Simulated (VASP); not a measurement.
## PbS2: single point with r2SCAN

Crystal: PbS2.

```
Pb S
1.0
     0.00000    6.73041    6.73041
     6.73041    0.00000    6.73041
     6.73041    6.73041    0.00000
Pb S
8 16
Direct
  0.00060 0.99921 0.00051
  0.99914 0.99821 0.50036
  0.99839 0.49967 0.00139
  0.99827 0.50213 0.50149
  0.49910 0.00237 0.99887
  0.50178 0.99893 0.50120
  0.49872 0.50078 0.99941
  0.50094 0.49937 0.49887
  0.13607 0.11939 0.12043
  0.37470 0.37469 0.37512
  0.13050 0.11590 0.62025
  0.37867 0.37447 0.87511
  0.12755 0.62798 0.12561
  0.37495 0.87448 0.37876
  0.12209 0.63497 0.61888
  0.38013 0.87113 0.87265
  0.62738 0.12960 0.12738
  0.87446 0.37397 0.37246
  0.61632 0.12664 0.62793
  0.88081 0.36913 0.87022
  0.62212 0.62618 0.12317
  0.87500 0.87905 0.37493
  0.62119 0.62471 0.62644
  0.87775 0.87338 0.87707
```

* Program: VASP 6.6.1
* Task: single point
* Functional: r2SCAN
* Potentials or basis: VASP PAW PBE potentials, release 64 (Pb_d, S)
* Cutoff: 520 eV
* k mesh: 2 × 2 × 2
* Occupations: fermi-dirac, width 0.02 eV
* Spin: no spin polarisation
* Dipole correction: no
* Further INCAR settings: LREAL = Auto; ALGO = Normal; EDIFF = 1e-07; NBANDS = 122

```
Pressure               : -0.4 GPa
Largest force          : 0.289 eV/Å
Band gap on the k mesh : zero (bands 104 and 105 overlap by 0.25 eV)
```

Forces on the atoms (eV/Å):
```
Pb  -0.036  0.031  0.040
Pb   0.077 -0.083  0.058
Pb  -0.080  0.009  0.049
Pb  -0.082 -0.049 -0.013
Pb  -0.016  0.128  0.064
Pb  -0.019 -0.009  0.007
Pb  -0.033  0.050 -0.008
Pb   0.017 -0.030 -0.018
S   -0.143  0.129 -0.078
S   -0.057  0.118 -0.084
S   -0.159  0.070 -0.024
S   -0.069  0.114  0.084
S    0.120  0.097  0.155
S   -0.015  0.161  0.166
S    0.002 -0.129  0.146
S   -0.117 -0.098  0.054
S    0.164  0.017 -0.018
S    0.028  0.037 -0.143
S    0.032 -0.051 -0.140
S   -0.159 -0.007 -0.159
S    0.087 -0.253 -0.111
S    0.128 -0.166 -0.043
S    0.121 -0.045  0.000
S    0.208 -0.039  0.016
```

Stress tensor (GPa, compression positive):
```
-0.40  0.02 -0.10
 0.02 -0.54  0.03
-0.10  0.03 -0.39
```

Levels at points of the mesh, in eV from the Fermi level:
```tsv
k point	band 102	band 103	band 104	band 105	band 106	band 107	band 108	band 109
(0.00, 0.00, 0.00)	0.20	0.20	0.21	0.22	0.43	0.45	0.47	0.79
(0.50, 0.00, 0.00)	-0.24	-0.22	-0.19	-0.04	0.00	0.01	0.06	0.07
(0.00, 0.50, 0.00)	-0.26	-0.22	-0.22	-0.04	-0.02	0.00	0.02	0.04
(0.00, 0.00, 0.50)	-0.24	-0.22	-0.19	-0.04	-0.03	0.02	0.05	0.07
(0.50, 0.50, 0.50)	-0.24	-0.23	-0.23	-0.03	-0.01	0.01	0.02	0.06
(0.50, 0.50, 0.00)	-0.02	-0.02	0.00	0.14	0.15	0.21	0.21	0.26
(0.00, 0.50, 0.50)	-0.02	-0.02	0.00	0.15	0.16	0.20	0.20	0.26
(0.50, 0.00, 0.50)	-0.01	-0.01	0.00	0.14	0.17	0.18	0.19	0.26
```

It took 2.3 h on 1 thread of Oxide Virtual Turin-like Processor, with other jobs on the host, peak memory 1 GiB.

Caveat: the k points lie up to 0.40 Å⁻¹ apart; the structure was generated, so it needn't be the stable form of PbS2; semilocal functionals underestimate gaps, and a narrow one can read as zero; the PAW data sets were made with another functional, which shifts forces and pressure a little; spin-orbit coupling is left out, which moves the levels of the heavy elements.
